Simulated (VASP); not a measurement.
Wanted: the native input for a VASP 6.6.1 run.

```
Task                   : single point
Functional             : PBEsol
Potentials or basis    : VASP PAW PBE potentials, release 64 (B, N)
Cutoff                 : 600 eV
k mesh                 : 9 × 9 × 6
Occupations            : gaussian, width 0.02 eV
Spin                   : no spin polarisation
Dipole correction      : no
Further INCAR settings : ALGO = Normal; EDIFF = 1e-06; NBANDS = 16
```

The structure of BN lies in POSCAR:

```
BN
1.0
    2.5663988972      0.0000000000      0.0000000000
   -1.2831994486      2.2225666412      0.0000000000
    0.0000000000      0.0000000000      4.1983510509
B N
2 2
Direct
    0.3333333333      0.6666666667     -0.0003707767
    0.6666666667      0.3333333333      0.4996292233
    0.3333333333      0.6666666667      0.3743707767
    0.6666666667      0.3333333333      0.8743707767
```

This cell differs from its parent crystal: strained cell.

One way to write it, as run:

INCAR

```
SYSTEM = BN
PREC = Accurate ; ENCUT = 600
EDIFF = 1E-6 ; ISMEAR = 0
SIGMA = 0.02 ; LREAL = .FALSE.
LASPH = .TRUE. ; NELM = 120
ALGO = Normal ; ISIF = 2
LWAVE = .FALSE. ; LCHARG = .FALSE.
GGA = PS ; NBANDS = 16
GGA_COMPAT = .FALSE.
```

KPOINTS

```
regular mesh
0
G
  9 9 6
  0 0 0
```

Potentials or basis: VASP PAW PBE potentials, release 64 (B, N).

Launch:

```sh
$ cat potpaw_PBE.64/B/POTCAR potpaw_PBE.64/N/POTCAR > POTCAR
$ mpirun -np 1 vasp_std > vasp.out
```

It gave:

```yaml
Pressure: -6.6 GPa
Band_gap_on_the_k_mesh: 5.03 eV (least direct gap 8.07 eV)
```

Caveat: the cell differs from its parent crystal (strained cell); the stress differs along the axes, from -10 to 0 GPa; the PAW data sets were made with another functional, which shifts forces and pressure a little.

Wall time 17 s on 1 thread of Intel Xeon 8481C, on a shared host, peak memory 0.16 GiB.
